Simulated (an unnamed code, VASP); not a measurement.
**HfCl6 in VASP and in the unnamed code**

INCAR

```
SYSTEM = HfCl6
PREC     = Accurate       ! precision mode
ENCUT    = 600            ! plane-wave cutoff, eV
EDIFF    = 1E-6           ! SCF threshold, eV
ISMEAR   = 0              ! smearing method
SIGMA    = 0.1            ! smearing width, eV
LREAL    = .FALSE.        ! projectors in reciprocal space
LASPH    = .TRUE.         ! aspherical terms in the spheres
NELM     = 80             ! most SCF steps
ALGO     = Normal         ! electronic algorithm
ISIF     = 3              ! what is computed and relaxed
LWAVE    = .FALSE.        ! write WAVECAR
LCHARG   = .FALSE.        ! write CHGCAR
GGA      = PE             ! functional
IBRION   = 2              ! ionic algorithm
NSW      = 90             ! ionic steps
EDIFFG   = -0.04          ! ionic threshold
```

Contents of KPOINTS:

```
regular mesh
0
G
  4 4 4
  0 0 0
```

The input POSCAR:

```
HfCl6
1.0
    5.7822516900      0.0000000000      0.0000000000
    0.0000000000      5.7822516900      0.0000000000
    0.0000000000      0.0000000000      5.7822516900
Hf Cl
1 6
Direct
    0.0000000000      0.0000000000      0.0000000000
    0.2016845000      0.5000000000      0.5000000000
    0.5000000000      0.5000000000      0.7983155000
    0.5000000000      0.5000000000      0.2016845000
    0.5000000000      0.2016845000      0.5000000000
    0.5000000000      0.7983155000      0.5000000000
    0.7983155000      0.5000000000      0.5000000000
```

Input for the unnamed code:

```yaml
crystal:
  lattice:
    - [5.78225169, 0.0, 0.0]
    - [0.0, 5.78225169, 0.0]
    - [0.0, 0.0, 5.78225169]
  atoms:
    - { symbol: Hf, position: [0.0, 0.0, 0.0] }
    - { symbol: Cl, position: [0.2016845, 0.5, 0.5] }
    - { symbol: Cl, position: [0.5, 0.5, 0.7983155] }
    - { symbol: Cl, position: [0.5, 0.5, 0.2016845] }
    - { symbol: Cl, position: [0.5, 0.2016845, 0.5] }
    - { symbol: Cl, position: [0.5, 0.7983155, 0.5] }
    - { symbol: Cl, position: [0.7983155, 0.5, 0.5] }
basis:
  ecutwfc: 420
kpoints:
  mp_grid: { grid: [4, 4, 4] }
hamiltonian:
  xc: pbe
scf:
  occupations: { method: gaussian, width: 0.1 }
  lower_state_search: "off"
output:
  forces: true
  stress: true
  eigenvalues: true
relax:
  adjacent_minimum: "off"
  f_tol: 0.04
  max_steps: 70
  cell: { stress_tol: 0.4 }
```

Change from the starting cell: species swapped into the CaB6 type (Pm-3m, No. 221).

Alike in both runs: task relaxation of cell and atoms; functional PBE; k mesh 4 × 4 × 4; occupations gaussian, width 0.1 eV; no spin polarisation.

```csv
,VASP,unnamed code
version,VASP 6.6.1,unnamed code
potentials or method,"VASP PAW PBE potentials, release 64 (Hf_pv, Cl)","scalar-relativistic, plane waves, PAW"
plane-wave cutoff (eV),600,420
valence electrons in the cell,52,68
```

The unnamed code gave:

| Item | Value |
| --- | --- |
| gap on the k mesh at the Fermi level, each at its own relaxed structure (eV) | none |
| relaxed volume (Å³/atom) | 48.95 |
| relaxed length of the cell vector where the two differ most in proportion (Å) | 6.998 |

Problem. Which values does VASP return?

Solution. gap on the k mesh at the Fermi level, each at its own relaxed structure (eV): none; relaxed volume (Å³/atom): 49.45; relaxed length of the cell vector where the two differ most in proportion (Å): 7.021.

A gap of «none» marks a metal or a gap that the smearing closes. VASP's potentials hold 52 valence electrons a cell and the unnamed code's 68, so a difference there can come from the potentials and not from the codes.

Spin-orbit coupling is off throughout. Noted on VASP's run: the volume moved by over 15 %.

Run times:

|  | VASP | unnamed code |
| --- | --- | --- |
| wall time | not given | 85 s |
| run on | 1 core | 1 thread |
| processor | Intel Xeon Platinum 8375C (Ice Lake) | Intel Xeon Platinum 8259CL (Skylake/Cascade Lake) |
| launch command | `mpirun -np 1 vasp_std > vasp.out` | `dft run input.yaml --threads 1 --pin off --max-ram 2048MiB --backend cpu --events-out ev --progress --plain --runs-dir out` |

Each time is that of a single run on a host shared with other jobs, which can slow it. The unnamed code's time covers its whole relaxation, of 10 steps. The unnamed code was a development build.
